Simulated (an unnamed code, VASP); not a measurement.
This is a calculation of BaO for the unnamed code.

File input.yaml:

```yaml
crystal:
  lattice:
    - [0.0, 2.75, 2.75]
    - [2.75, 0.0, 2.75]
    - [2.75, 2.75, 0.0]
  atoms:
    - { symbol: Ba, position: [0.0, 0.0, 0.0] }
    - { symbol: O, position: [0.5, 0.5, 0.5] }
kpoints:
  mp_grid: { grid: [6, 6, 6] }
scf:
  occupations: { method: fermi_dirac, width: 0.05 }
hamiltonian:
  xc: pbe
  pseudopotentials: { kind: all_electron, datasets: crystal }
output:
  forces: true
  stress: true
  eigenvalues: true
```

Potentials or basis: all-electron PAW datasets made for the crystal.

Command:

```bash
$ dft run input.yaml --threads 1 --pin off --max-ram 3072MiB --backend cpu --events-out ev --progress --plain --runs-dir out
```

Question: Translate it to VASP 6.6.1. Potentials there: VASP PAW PBE potentials, release 64 (Ba_sv, O).

Answer: As run (the cutoff follows the program's own potentials):

Contents of INCAR:

```
SYSTEM = BaO
  PREC = Accurate
  ENCUT = 600
  EDIFF = 1E-6
  ISMEAR = -1
  SIGMA = 0.05
  LREAL = .FALSE.
  LASPH = .TRUE.
  NELM = 120
  ALGO = Normal
  ISIF = 2
  LWAVE = .FALSE.
  LCHARG = .FALSE.
  GGA = PE
  NBANDS = 15
  GGA_COMPAT = .FALSE.
```

KPOINTS

```
regular mesh
0
G
  6 6 6
  0 0 0
```

File POSCAR:

```
BaO
1.0
    0.0000000000      2.7500000000      2.7500000000
    2.7500000000      0.0000000000      2.7500000000
    2.7500000000      2.7500000000      0.0000000000
Ba O
1 1
Direct
    0.0000000000      0.0000000000      0.0000000000
    0.5000000000      0.5000000000      0.5000000000
```

Potentials or basis: VASP PAW PBE potentials, release 64 (Ba_sv, O).

Command:

```sh
$ cat potpaw_PBE.64/Ba_sv/POTCAR potpaw_PBE.64/O/POTCAR > POTCAR
$ mpirun -np 1 vasp_std > vasp.out
```

Both were run:

|  | VASP | unnamed code | unnamed code less VASP |
| --- | --- | --- | --- |
| gap on the k mesh at the Fermi level (eV) | 1.90 | 1.97 | +0.069 |
| least direct gap on the mesh (eV) | 1.90 | 1.97 | +0.069 |
| pressure (GPa) | 4.8 | 3.0 | -1.78 |

The unnamed code ran all-electron here, and VASP with PAW potentials.

Neither program's run includes spin-orbit coupling.

Run times:

- unnamed code: 3.3 s of wall time on 1 thread of an AMD EPYC 7R43 (Zen 3), started by `dft run input.yaml --threads 1 --pin off --max-ram 3072MiB --backend cpu --events-out ev --progress --plain --runs-dir out`.

Each run was timed once on a host shared with other jobs, which can slow it. A time includes anything else that the run computed. The unnamed code was a development build.
